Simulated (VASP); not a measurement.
A run of VASP 6.6.1 is set up as follows.

INCAR

```
SYSTEM = Al2O3
ALGO = Normal
EDIFF = 1E-6
ENCUT = 600
GGA_COMPAT = .FALSE.
ISIF = 2
ISMEAR = 0
LASPH = .TRUE.
LCHARG = .TRUE.
LELF = .TRUE.
LREAL = .FALSE.
LVHAR = .TRUE.
LWAVE = .FALSE.
NBANDS = 49
NELM = 120
PREC = Accurate
SIGMA = 0.05
```

The input KPOINTS:

```
k-points
0
G
  9 9 2
  0 0 0
```

POSCAR

```
Al2O3
1.0
   -1.4941055289     -2.5878666879      0.0000000000
    1.4941055289     -2.5878666879      0.0000000000
    0.0000000000     -4.7445947856     17.1539228144
Al O
6 9
Direct
    0.4888285636      0.4888285636      0.5576212899
   -0.4834047698     -0.4834047698      0.8909546232
    0.4610618969      0.4610618969      0.2242879565
    0.9475111885      0.9475111885      0.0572584395
   -0.0247221448     -0.0247221448      0.3905917728
    0.0030445219      0.0030445219      0.7239251061
    0.3377194696      0.3377194696      0.7224615800
    0.2821861363      0.2821861363      0.0557949133
    0.3099528030      0.3099528030      0.3891282466
    0.8455441056      0.8455441056      0.1684912124
   -0.1266892277     -0.1266892277      0.5018245457
   -0.0989225610     -0.0989225610      0.8351578790
    0.1344826077      0.1344826077      0.9441664583
    0.0789492743      0.0789492743      0.2774997916
    0.1067159410      0.1067159410      0.6108331250
```

Potentials or basis: VASP PAW LDA potentials, release 64 (Al, O).

Launch:

```console
$ cat potpaw_LDA.64/Al/POTCAR potpaw_LDA.64/O/POTCAR > POTCAR
$ mpirun -np 1 vasp_std > vasp.out
```

(1) Predict the largest force.

(2) What does it give for the pressure?

(3) Predict the band gap on the k mesh.

Results:

(1) 1.465 eV/Å.

(2) 0.8 GPa.

(3) 4.20 eV.

Caveat: the cell differs from its parent crystal (the part above a cut slid along it); forces of over 1 eV/Å act on the atoms, so gaps and moduli don't describe the material at rest.

The LDA single point behind this (15 atoms in its input) took 4.6 min on one MPI rank of virtual AMD Turin. The host was shared with other jobs.
